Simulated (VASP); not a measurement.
**BAs: single point with PBE+D4**

System: BAs, a slab with vacuum.

```
B As
1.0
     0.00000    6.80956    0.00000
    -5.89725   -3.40478    0.00000
     0.00000    0.00000   20.98000
B As
4 4
Direct
  0.33333 0.50000 0.65260
  0.33346 0.00006 0.65299
  0.83352 0.49999 0.65260
  0.83352 0.00018 0.65260
  0.50068 0.33326 0.65200
  0.49943 0.83284 0.65200
  0.00012 0.33339 0.65184
  0.00026 0.83408 0.65200
```

```json
{"Program": "VASP 6.6.1", "Task": "single point", "Functional": "PBE", "Dispersion": "D4", "Potentials or basis": "VASP PAW PBE potentials, release 64 (B, As)", "Cutoff": "420 eV", "k mesh": "6 × 6 × 1", "Occupations": "gaussian, width 0.04 eV", "Spin": "no spin polarisation", "Dipole correction": "yes", "Further INCAR settings": "ALGO = Normal; EDIFF = 1e-06; NBANDS = 26; NELMDL = -8"}
```

The largest force is 0.099 eV/Å. The band gap on the k mesh is 0.76 eV. The dispersion energy per atom is -0.158 eV.

Forces on the atoms (eV/Å):
```
B    0.054  0.056 -0.012
B    0.000  0.000 -0.042
B   -0.075  0.018 -0.012
B    0.022 -0.074 -0.012
As  -0.025 -0.094  0.019
As  -0.069  0.068  0.019
As   0.000  0.000  0.021
As   0.094  0.026  0.019
```

Levels at points of the mesh, in eV from the valence-band top:
```
           k point  band 14  band 15  band 16  band 17  band 18  band 19
(0.00, 0.00, 0.00)    -1.02    -1.02    -1.02     1.45     1.45     1.45
(0.50, 0.00, 0.00)    -2.75    -1.20    -1.19     2.03     2.05     3.12
```

It took 7.5 min on 1 thread of Oxide Virtual Turin-like Processor, with other jobs on the host, peak memory 0.67 GiB.

Caveat: semilocal functionals underestimate gaps, and a narrow one can read as zero.
